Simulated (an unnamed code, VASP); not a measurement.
**One calculation of CdS, two programs**

Contents of INCAR:

```
PREC = Accurate
ENCUT = 520
EDIFF = 1E-7
ISMEAR = 0
SIGMA = 0.05
LREAL = False
LASPH = True
NELM = 60
ALGO = Normal
ISIF = 2
LWAVE = False
LCHARG = True
GGA = CA
LELF = True
LVHAR = True
NBANDS = 16
```

The input KPOINTS:

```
Automatic mesh
0
Gamma
  9 9 6
```

POSCAR

```
CdS
1.0
    4.2824754356      0.0000000000      0.0000000000
   -2.1412377178      3.6718297072      0.0000000000
    0.0000000000      0.0000000000      5.8041729400
Cd S
1 1
Direct
    0.0000000000      0.0000000000      0.4426919200
    0.6666666667      0.3333333333      0.4343080800
```

Input for the unnamed code:

```yaml
crystal:
  lattice:
    - [4.2824754356, 0.0, 0.0]
    - [-2.1412377178, 3.6718297072, 0.0]
    - [0.0, 0.0, 5.80417294]
  atoms:
    - { symbol: Cd, position: [0.0, 0.0, 0.44269192] }
    - { symbol: S, position: [0.6666666667, 0.3333333333, 0.43430808] }
basis:
  ecutwfc: 420
kpoints:
  mp_grid: { grid: [9, 9, 6] }
hamiltonian:
  xc: lda
scf:
  occupations: { method: gaussian, width: 0.05 }
output:
  forces: true
  stress: true
  eigenvalues: true
```

Change from the starting cell: strain +0.0050 x Voigt [1, -1, 0, 0, 0, 0], atoms carried along.

Alike in both runs: task single point; functional LDA; k mesh 9 × 9 × 6; occupations gaussian, width 0.05 eV; no spin polarisation.

|  | VASP | unnamed code |
| --- | --- | --- |
| version | VASP 6.6.1 | unnamed code |
| potentials or method | VASP PAW LDA potentials, release 64 (Cd, S) | scalar-relativistic, plane waves, PAW |
| plane-wave cutoff (eV) | 520 | 420 |
| valence electrons in the cell | 18 | 26 |

The unnamed code gave:

* gap on the k mesh at the Fermi level (eV): 1.25
* least direct gap on the mesh (eV): 1.25
* pressure (GPa): -2.5
* traceless stress, the component that is largest in VASP (GPa): 2.39
* rms of the force components (eV/Å): 0.043

Question: Estimate VASP's values.

Answer: gap on the k mesh at the Fermi level (eV): 1.27; least direct gap on the mesh (eV): 1.28; pressure (GPa): -2.3; traceless stress, the component that is largest in VASP (GPa): 2.15; rms of the force components (eV/Å): 0.045.

LDA's correlation is that of Perdew and Zunger in VASP and of Perdew and Wang (1992) in the unnamed code. Atom by atom the forces differ by 0.003 eV/Å (rms over components). VASP's potentials hold 18 valence electrons a cell and the unnamed code's 26, so a difference there can come from the potentials and not from the codes.
